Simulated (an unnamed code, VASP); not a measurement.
Two plane-wave programs on WSe3

```
W Se
1.0
     6.70268    0.00000    0.00000
     0.00000    6.70268    0.00000
     0.00000    0.00000    6.76322
W Se
2 6
Direct
  0.50000 0.00000 0.90646
  0.00000 0.50000 0.09354
  0.25000 0.75000 0.00000
  0.75000 0.75000 0.00000
  0.75000 0.25000 0.00000
  0.25000 0.25000 0.00000
  0.50000 0.00000 0.57160
  0.00000 0.50000 0.42840
```

Change from the starting cell: species swapped into the WO3 type (P4/nmm, No. 129).

Alike in both runs: functional PBE; k mesh 6 × 6 × 8; occupations gaussian, width 0.1 eV; no spin polarisation.

The unnamed code relaxed the structure, and its values are those at the end. VASP's run is a single point on that final structure, the one shown.

|  | VASP | unnamed code |
| --- | --- | --- |
| version | VASP 6.6.1 | unnamed code |
| potentials or method | VASP PAW PBE potentials, release 64 (W_sv, Se) | scalar-relativistic, plane waves, PAW |
| plane-wave cutoff (eV) | 520 | 420 |
| valence electrons in the cell | 64 | 124 |

The unnamed code gave:

* gap on the k mesh at the Fermi level (eV): none
* pressure (GPa): 0.0
* rms of the force components (eV/Å): 0.001

Estimate VASP's values.

gap on the k mesh at the Fermi level (eV): none; pressure (GPa): 0.1; rms of the force components (eV/Å): 0.012.

A gap of «none» marks a metal or a gap that the smearing closes. With one functional, cell and mesh, what is left measures potentials, basis and numerics. VASP's potentials hold 64 valence electrons a cell and the unnamed code's 124, so a difference there can come from the potentials and not from the codes. The unnamed code's warnings: xc potential rough in thin density.

Neither program's run includes spin-orbit coupling.

Cost of the runs:

|  | unnamed code | VASP |
| --- | --- | --- |
| wall time | 19 min | not given |
| run on | 1 thread | 1 core |
| processor | Arm Neoverse V2 | AMD EPYC 9R45 (Zen 5) |
| launch command | `dft run input.yaml --threads 1 --pin off --max-ram 2560MiB --backend cpu --events-out ev --progress --plain --runs-dir out` | `mpirun -np 1 vasp_std > vasp.out` |

Each run was timed once on a shared host, so it is rough. The unnamed code's time covers its whole relaxation, of 17 steps. The unnamed code was a development build.
